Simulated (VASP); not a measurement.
# Os (P4/mmm) in VASP: notebook

Runs on Os. Level: PBE. Tasks: single point, relaxation of cell and atoms.

Everything below comes from runs of VASP 6.6.1. Logs are shortened: lines on timing, memory, paths and dates and some standing lists are left out, and cuts for length are marked.

### Step 1. The cell of the first run

The typed cell holds 1 atom: a = 2.558 Å, b = 2.558 Å, c = 2.555 Å, α = 90.00°, β = 90.00°, γ = 90.00°.

The cell was generated, and may not be a known phase.

### Step 2. Single point, PBE

File INCAR:

```
SYSTEM = Os
  ALGO = Normal
  EDIFF = 1E-6
  ENCUT = 600
  GGA = PE
  GGA_COMPAT = .FALSE.
  ISIF = 2
  ISMEAR = 0
  LASPH = .TRUE.
  LCHARG = .TRUE.
  LELF = .TRUE.
  LREAL = .FALSE.
  LVHAR = .TRUE.
  LWAVE = .FALSE.
  NBANDS = 10
  NELM = 120
  PREC = Accurate
  SIGMA = 0.1
```

File KPOINTS:

```
k-points
0
G
  20 20 22
  0 0 0
```

File POSCAR:

```
Os
1.0
    2.5578344550      0.0000000000      0.0000000000
    0.0000000000      2.5578344550      0.0000000000
    0.0000000000      0.0000000000      2.5547532730
Os
1
Direct
    0.0000000000      0.0000000000      0.0000000000
```

Potentials or basis: VASP PAW PBE potentials, release 64 (Os).

Launch:

```
> cat potpaw_PBE.64/Os/POTCAR > POTCAR
> mpirun -np 1 vasp_std > vasp.out
```

OUTCAR:

```text
SYSTEM = Os
   EDIFF = 1E-6
   ENCUT = 600
   GGA = PE
   ISIF = 2
   ISMEAR = 0
   LASPH = .TRUE.
   LREAL = .FALSE.
   NELM = 120
   PREC = Accurate

 ion  position               nearest neighbor table
   1  0.000  0.000  0.000-

  LATTYP: Found a simple tetragonal cell.
 ALAT       =     2.5578344550
 C/A-ratio  =     0.9987953943

  Lattice vectors:

 A1 = (   2.5578344550,   0.0000000000,   0.0000000000)
 A2 = (   0.0000000000,   2.5578344550,   0.0000000000)
 A3 = (   0.0000000000,   0.0000000000,   2.5547532730)

Analysis of symmetry for initial positions (statically):
=====================================================================
 Subroutine PRICEL returns:
 Original cell was already a primitive cell.

 Routine SETGRP: Setting up the symmetry group for a
 simple tetragonal supercell.

 Subroutine GETGRP returns: Found 16 space group operations
 (whereof 16 operations were pure point group operations)
 out of a pool of 16 trial point group operations.

The static configuration has the point symmetry D_4h.

Analysis of symmetry for dynamics (positions and initial velocities):
=====================================================================
 Subroutine PRICEL returns:
 Original cell was already a primitive cell.

 Routine SETGRP: Setting up the symmetry group for a
 simple tetragonal supercell.

 Subroutine GETGRP returns: Found 16 space group operations
 (whereof 16 operations were pure point group operations)
 out of a pool of 16 trial point group operations.

The dynamic configuration has the point symmetry D_4h.

 Subroutine INISYM returns: Found 16 space group operations
 (whereof 16 operations are pure point group operations),
 and found     1 'primitive' translations

----------------------------------------------------------------------------------------

                                     Primitive cell

  volume of cell :      16.7145

  direct lattice vectors                    reciprocal lattice vectors
     2.557834455  0.000000000  0.000000000     0.390955716  0.000000000  0.000000000
     0.000000000  2.557834455  0.000000000     0.000000000  0.390955716  0.000000000
     0.000000000  0.000000000  2.554753273     0.000000000  0.000000000  0.391427231

  length of vectors
     2.557834455  2.557834455  2.554753273     0.390955716  0.390955716  0.391427231

  position of ions in fractional coordinates (direct lattice)
     0.000000000  0.000000000  0.000000000

  ion indices of the primitive-cell ions
   primitive index   ion index
                 1           1

----------------------------------------------------------------------------------------

 KPOINTS: k-points

Automatic generation of k-mesh.
 Grid dimensions read from file:
 generate k-points for:   20   20   22

 Generating k-lattice:

  Cartesian coordinates                     Fractional coordinates (reciprocal lattice)
     0.019547786  0.000000000  0.000000000     0.050000000  0.000000000  0.000000000
     0.000000000  0.019547786  0.000000000     0.000000000  0.050000000  0.000000000
     0.000000000  0.000000000  0.017792147     0.000000000  0.000000000  0.045454545

  Length of vectors
     0.019547786  0.019547786  0.017792147

  Shift w.r.t. Gamma in fractional coordinates (k-lattice)
     0.000000000  0.000000000  0.000000000

 Subroutine IBZKPT returns following result:
 ===========================================

 Found    792 irreducible k-points:

 Following reciprocal coordinates:
            Coordinates               Weight
  0.000000  0.000000  0.000000      1.000000
  0.050000  0.000000  0.000000      4.000000
  0.100000  0.000000  0.000000      4.000000
  0.150000  0.000000  0.000000      4.000000
  0.200000  0.000000  0.000000      4.000000
  0.250000  0.000000  0.000000      4.000000
[... 16 lines left out ...]
  0.150000  0.100000  0.000000      8.000000
  0.200000  0.100000  0.000000      8.000000
 [... further k-points ...]
   k-points           NKPTS =    792   k-points in BZ     NKDIM =    792   number of bands    NBANDS=     10
   number of dos      NEDOS =    301   number of ions     NIONS =      1
   total plane-waves  NPLWV =   8000
   dimension x,y,z NGX =    20 NGY =   20 NGZ =   20
   dimension x,y,z NGXF=    40 NGYF=   40 NGZF=   40
   ions per type =               1
   NGX,Y,Z   is equivalent  to a cutoff of  13.00, 13.00, 13.01 a.u.
   NGXF,Y,Z  is equivalent  to a cutoff of  26.00, 26.00, 26.03 a.u.
 SYSTEM =  Os
   PREC   = accura    normal or accurate (medium, high low for compatibility)
   ISTART =      0    job   : 0-new  1-cont  2-samecut
   ICHARG =      2    charge: 1-file 2-atom 10-const
   ISPIN  =      1    spin polarized calculation?
   LNONCOLLINEAR =      F non collinear calculations
   LSORBIT =      F    spin-orbit coupling
   LASPH  =      T    aspherical Exc in radial PAW
   ENCUT  =  600.0 eV  44.10 Ry    6.64 a.u.   5.11  5.11  5.10*2*pi/ulx,y,z
   NELM   =    120;   NELMIN=  2; NELMDL= -5     # of ELM steps
   EDIFF  = 0.1E-05   stopping-criterion for ELM
   LREAL  =      F    real-space projection
   EDIFFG = 0.1E-04   stopping-criterion for IOM
   NSW    =      0    number of steps for IOM
   IBRION =     -1    ionic relax: 0-MD 1-quasi-New 2-CG
   NFREE  =      0    steps in history (QN), initial steepest desc. (CG)
   ISIF   =      2    stress and relaxation
   ISYM   =      2    0-nonsym 1-usesym 2-fastsym
   POTIM  = 0.5000    time-step for ionic-motion
   TEBEG  =    0.0;   TEEND  =   0.0 temperature during run
   PSTRESS=    0.0 pullay stress
   NELECT =       8.0000    total number of electrons
   NUPDOWN=      -1.0000    fix difference up-down
   EMIN   =  10.00;   EMAX   =-10.00  energy-range for DOS
   EFERMI =   0.00;   METHOD = LEGACY
   ISMEAR =     0;   SIGMA  =   0.10  broadening in eV -4-tet -1-fermi 0-gaus
   EFERMI_NEDOS =   21; number of points for ismear=-14 and -15
   IALGO  =     38    algorithm
   IMIX   =      4    mixing-type and parameters
     AMIX     =   0.40;   BMIX     =  1.00
     AMIX_MAG =   1.60;   BMIX_MAG =  1.00
  volume/ion in A,a.u.               =      16.71       112.80
  Fermi-wavevector in a.u.,A,eV,Ry     =   1.280580  2.419946 22.312009  1.639886
  Thomas-Fermi vector in A             =   2.413000
   LORBIT       =      0    0 simple, 1 ext, 2 COOP (PROOUT), +10 PAW based schemes
   GGA     = PE    functional components
   LHFCALC =     F    Hartree Fock is set to
   AEXX    =    0.0000 exact exchange contribution
   IVDW    =     0    specifies the selected vdW correction
   LEPSILON=     F    determine dielectric tensor
   LRPA    =     F    only Hartree local field effects (RPA)
 non-spin polarized calculation
 Gauss-broadening in eV      SIGMA  =   0.10
  energy-cutoff  :      600.00
  volume of cell :       16.71
 maximum number of plane-waves:       587
   NGX = 11   NGY = 11   NGZ = 11

 number of electron       7.9999998 magnetization

 Free energy of the ion-electron system (eV)
  ---------------------------------------------------
  ext. energy  EPLUGINS =         0.00000000
  ---------------------------------------------------
  free energy    TOTEN  =        -9.73896411 eV

  energy without entropy =       -9.73140875  energy(sigma->0) =       -9.73518643

 E-fermi :   7.1898     XC(G=0): -12.8738

 val. band max:        7.1893511764   @ k =   0.2500   0.2500   0.1364
 cond. band min:       7.1900348677   @ k =   0.5000   0.2500   0.1818
 fundamental gap:      0.0006836912
 Fermi energy:         7.1898266316

 k-point     1 :       0.0000    0.0000    0.0000
  band No.  band energies     occupation
      1      -2.2683      2.00000
      2       1.2395      2.00000
      3       1.2424      2.00000
      4       9.4194      0.00000
      5       9.4373      0.00000
      6       9.4373      0.00000
      7      22.6438      0.00000
      8      22.6438      0.00000
      9      22.6924      0.00000
     10      28.7121      0.00000

 k-point     2 :       0.0500    0.0000    0.0000
  band No.  band energies     occupation
      1      -2.1864      2.00000
      2       1.2602      2.00000
      3       1.3228      2.00000
      4       9.3130      0.00000
      5       9.3312      0.00000
      6       9.4452      0.00000
      7      22.1166      0.00000
      8      22.8084      0.00000
      9      22.8567      0.00000
     10      29.1106      0.00000

 k-point     3 :       0.1000    0.0000    0.0000
  band No.  band energies     occupation
      1      -1.9512      2.00000
      2       1.3146      2.00000
      3       1.5722      2.00000
      4       9.0167      0.00000
      5       9.0356      0.00000
      6       9.4680      0.00000
      7      20.9169      0.00000
      8      23.2761      0.00000
      9      23.3235      0.00000
     10      29.7326      0.00000

 k-point     4 :       0.1500    0.0000    0.0000
  band No.  band energies     occupation
      1      -1.5920      2.00000
      2       1.4005      2.00000
      3       1.9912      2.00000
      4       8.5873      0.00000
      5       8.6071      0.00000
      6       9.5037      0.00000
      7      19.5179      0.00000
      8      23.9813      0.00000
      9      24.0274      0.00000
     10      28.3033      0.00000
[... 222 lines left out ...]
 k-point    22 :       0.1000    0.1000    0.0000
  band No.  band energies     occupation
      1      -1.6302      2.00000
      2       1.5202      2.00000
      3       1.7665      2.00000
      4       8.5870      0.00000
      5       8.9973      0.00000
      6       9.1470      0.00000
      7      21.2090      0.00000
      8      21.8140      0.00000
      9      23.9615      0.00000
     10      29.2960      0.00000

 k-point    23 :       0.1500    0.1000    0.0000
  band No.  band energies     occupation
      1      -1.2686      2.00000
      2       1.6466      2.00000
      3       2.1398      2.00000
      4       8.1369      0.00000
      5       8.6290      0.00000
      6       9.1340      0.00000
      7      20.0535      0.00000
      8      22.1698      0.00000
      9      24.6755      0.00000
     10      28.4399      0.00000

 k-point    24 :       0.2000    0.1000    0.0000
  band No.  band energies     occupation
      1      -0.8274      2.00000
      2       1.7710      2.00000
      3       2.6991      2.00000
      4       7.6339      0.00000
      5       8.1469      0.00000
      6       9.1790      0.00000
      7      18.6820      0.00000
      8      22.8525      0.00000
      9      25.5520      0.00000
     10      27.3791      0.00000

 [... further k-points ...]
[... 5 lines left out ...]
  --------------------------------------------------------------------------------------
  -------------------------------------------------------------------------------------
  Total       -0.0217293     -0.0217293     -0.0238486      0.0000000      0.0000000      0.0000000
  in kB       -2.0828733     -2.0828733     -2.2860168      0.0000000      0.0000000      0.0000000
  external PRESSURE =      -2.1505878 kB  Pullay stress =       0.0000000 kB

 VOLUME and BASIS-vectors are now :
 -----------------------------------------------------------------------------
  energy-cutoff  :      600.00
  volume of cell :       16.71
      direct lattice vectors                 reciprocal lattice vectors
     2.557834455  0.000000000  0.000000000     0.390955716  0.000000000  0.000000000
     0.000000000  2.557834455  0.000000000     0.000000000  0.390955716  0.000000000
     0.000000000  0.000000000  2.554753273     0.000000000  0.000000000  0.391427231

 POSITION                                       TOTAL-FORCE (eV/Angst)
 -----------------------------------------------------------------------------------
      0.00000      0.00000      0.00000         0.000000      0.000000      0.000000
 -----------------------------------------------------------------------------------
    total drift:                               -0.000000      0.000000      0.000000

  FREE ENERGIE OF THE ION-ELECTRON SYSTEM (eV)
  ---------------------------------------------------
  free  energy   TOTEN  =        -9.7389641128 eV

  energy  without entropy=       -9.7314087493  energy(sigma->0) =       -9.73518643
```

Run time: 71 s. Hardware: 1 thread of Intel Xeon (Emerald Rapids), shared host; peak memory 0.28 GiB.

What came out:

```
Free energy            : -9.7390 eV
Pressure               : -0.2 GPa
Band gap on the k mesh : zero (bands 4 and 5 overlap by 5.84 eV)
```

Levels at points of the mesh, in eV from the Fermi level:
| k point | band 1 | band 2 | band 3 | band 4 | band 5 | band 6 | band 7 | band 8 | band 9 |
| --- | --- | --- | --- | --- | --- | --- | --- | --- | --- |
| (0.00, 0.00, 0.00) | -9.46 | -5.95 | -5.95 | 2.23 | 2.25 | 2.25 | 15.45 | 15.45 | 15.50 |
| (0.50, 0.00, 0.00) | -6.25 | -5.12 | -1.17 | -0.99 | -0.97 | 2.58 | 7.04 | 15.68 | 19.97 |
| (0.50, 0.50, 0.00) | -6.66 | -4.54 | -0.35 | -0.35 | 4.46 | 4.46 | 4.61 | 12.59 | 14.58 |
| (0.00, 0.00, 0.50) | -6.24 | -5.11 | -1.15 | -1.00 | -1.00 | 2.56 | 7.10 | 15.66 | 19.99 |
| (0.50, 0.00, 0.50) | -6.66 | -4.53 | -0.37 | -0.36 | 4.47 | 4.48 | 4.63 | 12.63 | 14.58 |
| (0.50, 0.50, 0.50) | -5.23 | -5.23 | -5.22 | 4.84 | 4.87 | 8.48 | 11.13 | 11.13 | 11.15 |

Caveat: spin-orbit coupling is left out, which moves the levels of the heavy elements.

### Step 3. Single point, PBE

This run uses another cell than the first one, of 16.29 Å³/atom.

File INCAR:

```
PREC = Accurate ; ENCUT = 600
EDIFF = 1E-6 ; ISMEAR = 0
SIGMA = 0.1 ; LREAL = False
LASPH = True ; NELM = 120
ALGO = Normal ; ISIF = 2
LWAVE = False ; LCHARG = False
GGA = PE ; NBANDS = 10
GGA_COMPAT = False
```

File KPOINTS:

```
Automatic mesh
0
Gamma
  6 6 8
```

File POSCAR:

```
Os
1.0
    2.5581182600      0.0000000000      0.0000000000
    0.0000000000      2.5581182600      0.0000000000
    0.0000000000      0.0000000000      2.4891221400
Os
1
Direct
    0.0000000000      0.0000000000      0.0000000000
```

Potentials or basis: VASP PAW PBE potentials, release 64 (Os).

Launch:

```
> cat potpaw_PBE.64/Os/POTCAR > POTCAR
> mpirun -np 1 vasp_std > vasp.out
```

Wall time 6.5 s (1 thread of Intel Xeon 8481C, shared host); peak memory 0.13 GiB.

The run converged. Its results:

```yaml
Free_energy: -9.6483 eV
Pressure: 8.2 GPa
Band_gap_on_the_k_mesh: zero (bands 4 and 5 overlap by 5.78 eV)
```

Stress tensor (GPa, compression positive):
```
11.43  0.00  0.00
 0.00 11.43  0.00
 0.00  0.00  1.65
```

Levels at points of the mesh, in eV from the Fermi level:
```
           k point  band 1  band 2  band 3  band 4  band 5  band 6  band 7  band 8
(0.00, 0.00, 0.00)   -9.71   -6.28   -6.18    2.07    2.41    2.41   15.24   15.24
(0.50, 0.00, 0.00)   -6.56   -5.44   -1.38   -1.18   -0.70    2.73    6.90   15.76
(0.50, 0.50, 0.00)   -6.88   -5.00   -0.11   -0.11    4.26    4.26    4.45   12.52
(0.00, 0.00, 0.50)   -6.24   -5.19   -1.36   -1.36   -1.05    2.49    8.02   15.40
(0.50, 0.00, 0.50)   -7.01   -4.59   -0.74   -0.43    4.59    4.66    4.90   13.32
(0.50, 0.50, 0.50)   -5.61   -5.61   -5.25    4.74    5.27    8.36   11.26   11.26
```

Caveat: the k points lie up to 0.41 Å⁻¹ apart, too coarse for converged energies and pressures of a metal; spin-orbit coupling is left out, which moves the levels of the heavy elements.

### Step 4. Relaxation of cell and atoms, PBE

This run uses another cell than the first one, of 16.29 Å³/atom.

File INCAR:

```
PREC = Accurate ; ENCUT = 600
EDIFF = 1E-7 ; ISMEAR = 0
SIGMA = 0.1 ; LREAL = F
LASPH = T ; NELM = 120
ALGO = Normal ; ISIF = 3
LWAVE = F ; LCHARG = F
GGA = PE ; IBRION = 2
NSW = 90 ; EDIFFG = -0.04
GGA_COMPAT = F ; NELMIN = 4
```

File KPOINTS:

```
regular mesh
0
Gamma
  6 6 8
```

POSCAR is that of step 3.

Launch:

```
> cat potpaw_PBE.64/Os/POTCAR > POTCAR
> mpirun -np 1 vasp_std > vasp.out
```

It took 37 s on 1 thread of Intel Xeon 8481C, shared host; peak memory 0.14 GiB.

It converged, with:

- Free energy: -9.7155 eV
- Relaxed volume: 16.98 Å³/atom
- Relaxed cell: a = 2.664 Å, b = 2.664 Å, c = 2.392 Å, α = 90.00°, β = 90.00°, γ = 90.00°
- Space group after relaxing (to 0.1 Å): P4/mmm (No. 123)
- Energy gained by relaxing: 67.2 meV/atom
- Ionic steps: 10
- Pressure after relaxing: 0.0 GPa
- Band gap on the k mesh: zero (bands 4 and 5 overlap by 4.86 eV)

The path:
| step | energy change (eV) | largest force (eV/Å) | pressure (GPa) | volume (Å³) |
| --- | --- | --- | --- | --- |
| 1 | 0.0000 | 0.0000 | 8.17 | 16.29 |
| 2 | 0.0463 | 0.0000 | -18.77 | 18.31 |
| 3 | -0.0224 | 0.0000 | -3.27 | 16.98 |
| 4 | -0.0644 | 0.0000 | -1.50 | 17.14 |
| 5 | -0.0662 | 0.0000 | -2.13 | 17.12 |
| 6 | -0.0662 | 0.0000 | -2.28 | 17.12 |
| 7 | -0.0600 | 0.0000 | 6.22 | 16.59 |
| 8 | -0.0672 | 0.0000 | -0.07 | 16.97 |
| 9 | -0.0671 | 0.0000 | 0.12 | 16.98 |
| 10 | -0.0672 | 0.0000 | 0.01 | 16.98 |

Final structure:
```
CELL_PARAMETERS angstrom
2.66416 0.00000 0.00000
0.00000 2.66416 0.00000
0.00000 0.00000 2.39188
ATOMIC_POSITIONS crystal
Os 0.00000 0.00000 0.00000
```

Levels at points of the mesh, in eV from the Fermi level:
```csv
k point,band 2,band 3,band 4,band 5,band 6,band 7
"(0.00, 0.00, 0.00)",-6.44,-5.70,1.37,2.55,2.55,13.82
"(0.50, 0.00, 0.00)",-5.47,-1.54,-1.35,0.33,2.77,5.48
"(0.50, 0.50, 0.00)",-5.90,0.72,0.72,3.36,3.45,3.45
"(0.00, 0.00, 0.50)",-4.34,-2.30,-2.30,-0.35,2.00,9.57
"(0.50, 0.00, 0.50)",-3.89,-1.80,-0.32,4.68,4.90,4.95
"(0.50, 0.50, 0.50)",-5.82,-4.20,3.83,5.42,8.57,10.73
```

Caveat: the k points lie up to 0.39 Å⁻¹ apart in the final cell, too coarse for converged energies and pressures of a metal; spin-orbit coupling is left out, which moves the levels of the heavy elements.

### Step 5. The runs side by side

| task | cell | k mesh | gap on the mesh (eV) | pressure (GPa) |
| --- | --- | --- | --- | --- |
| single point | a = 2.558, b = 2.558, c = 2.555 Å, 1 atom | 20 × 20 × 22 | none | -0.2 |
| single point | a = 2.558, b = 2.558, c = 2.489 Å, 1 atom | 6 × 6 × 8 | none | 8.2 |
| relaxation of cell and atoms | relaxed from a = 2.558, b = 2.558, c = 2.489 Å, 1 atom | 6 × 6 × 8 | none | 0.0 |

Alike in all rows: level PBE; potentials or basis VASP PAW PBE potentials, release 64 (Os); no spin polarisation; cutoff (eV) 600; smearing gaussian 0.1 eV.

Caveats: some runs use coarse meshes; spin-orbit coupling is left out, which moves the levels of the heavy elements.

Absolute energies hang on the potentials; compare differences alone.

The gap in the log of VASP goes by the Fermi energy; the results here count the filled bands.